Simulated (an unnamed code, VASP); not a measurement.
**AlCo in VASP and in the unnamed code**

```
Co Al
1.0
     2.79375    0.00000    0.00000
     0.00000    3.95096    0.00000
     0.00000    0.00000   19.95100
Co Al
3 3
Direct
  0.75000 0.25000 0.40514
  0.75000 0.75000 0.50000
  0.75000 0.25000 0.59486
  0.25000 0.75000 0.39673
  0.25000 0.25000 0.50000
  0.25000 0.75000 0.60327
```

Alike in both runs: functional LDA; k mesh 15 × 10 × 1; occupations fermi-dirac, width 0.05 eV; no spin polarisation.

The unnamed code relaxed the structure, and its values are those at the end. VASP's run is a single point on that final structure, the one shown.

```csv
,VASP,unnamed code
version,VASP 6.6.1,unnamed code
potentials or method,"VASP PAW LDA potentials, release 64 (Co, Al)","PAW with the unnamed code's default frozen-core files, scalar-relativistic"
plane-wave cutoff (eV),520,420
valence electrons in the cell,36,60
```

|  | VASP | unnamed code | unnamed code less VASP |
| --- | --- | --- | --- |
| rms of the force components (eV/Å) | 0.009 | 0.001 | -0.0079 |

LDA's correlation is that of Perdew and Zunger in VASP and of Perdew and Wang (1992) in the unnamed code. VASP's potentials hold 36 valence electrons a cell and the unnamed code's 60, so a difference there can come from the potentials and not from the codes. The unnamed code's warnings: stress scf threshold loose.

Run times:

|  | VASP | unnamed code |
| --- | --- | --- |
| wall time | not given | 56 s |
| run on | 1 core | 3 threads |
| processor | Intel Xeon Platinum 8488C (Sapphire Rapids) | Arm Neoverse V1 |
| launch command | `mpirun -np 1 vasp_std > vasp.out` | `dft run input.yaml --threads 3 --pin off --max-ram 9216MiB --backend cpu --events-out ev --progress --plain --runs-dir out` |

Each run was timed once on a host shared with other jobs, which can slow it. The unnamed code's time covers its whole relaxation, of 4 steps. The unnamed code was a development build. These times show the scale of the cost.
